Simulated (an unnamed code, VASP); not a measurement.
**One calculation of TeRu4Rh, two programs**

```xyz
6
Lattice="0.0000 3.6420 3.6420 3.6420 0.0000 3.6420 3.6420 3.6420 0.0000" Properties=species:S:1:pos:R:3 pbc="T T T"
Te    5.4630    5.4630    5.4630
Ru    4.5622    2.7219    4.5622
Ru    4.5622    4.5622    2.7219
Ru    2.7219    2.7219    2.7219
Ru    2.7219    4.5622    4.5622
Rh    0.0000    0.0000    0.0000
```

Alike in both runs: functional PBE; k mesh 4 × 4 × 4; occupations gaussian, width 0.1 eV; no spin polarisation.

The unnamed code relaxed the structure, and its values are those at the end. VASP's run is a single point on that final structure, the one shown.

|  | VASP | unnamed code |
| --- | --- | --- |
| version | VASP 6.6.1 | unnamed code |
| potentials or method | VASP PAW PBE potentials, release 64 (Te, Ru_pv, Rh_pv) | scalar-relativistic, plane waves, PAW |
| plane-wave cutoff (eV) | 520 | 420 |
| valence electrons in the cell | 77 | 97 |

|  | VASP | unnamed code | unnamed code less VASP |
| --- | --- | --- | --- |
| gap on the k mesh at the Fermi level (eV) | none | none | - |
| pressure (GPa) | -0.1 | 0.0 | +0.06 |
| rms of the force components (eV/Å) | 0.029 | 0.026 | -0.0029 |

A gap of «none» marks a metal or a gap that the smearing closes. The functional is the same, so the differences come from potentials, cutoffs and numerics. VASP's potentials hold 77 valence electrons a cell and the unnamed code's 97, so a difference there can come from the potentials and not from the codes.

The k mesh is coarse, so the values compare programs but aren't converged. Neither program's run includes spin-orbit coupling.

Time and hardware:

|  | unnamed code | VASP |
| --- | --- | --- |
| wall time | 20 s | not given |
| run on | 1 thread | 1 core |
| processor | Arm Neoverse V2 | virtual AMD Turin |
| launch command | `dft run input.yaml --threads 1 --pin off --max-ram 2560MiB --backend cpu --events-out ev --progress --plain --runs-dir out` | `mpirun -np 1 vasp_std > vasp.out` |

Each run was timed once on a shared host, so it is rough. The unnamed code's time covers its whole relaxation, of 5 steps. The unnamed code was a development build.
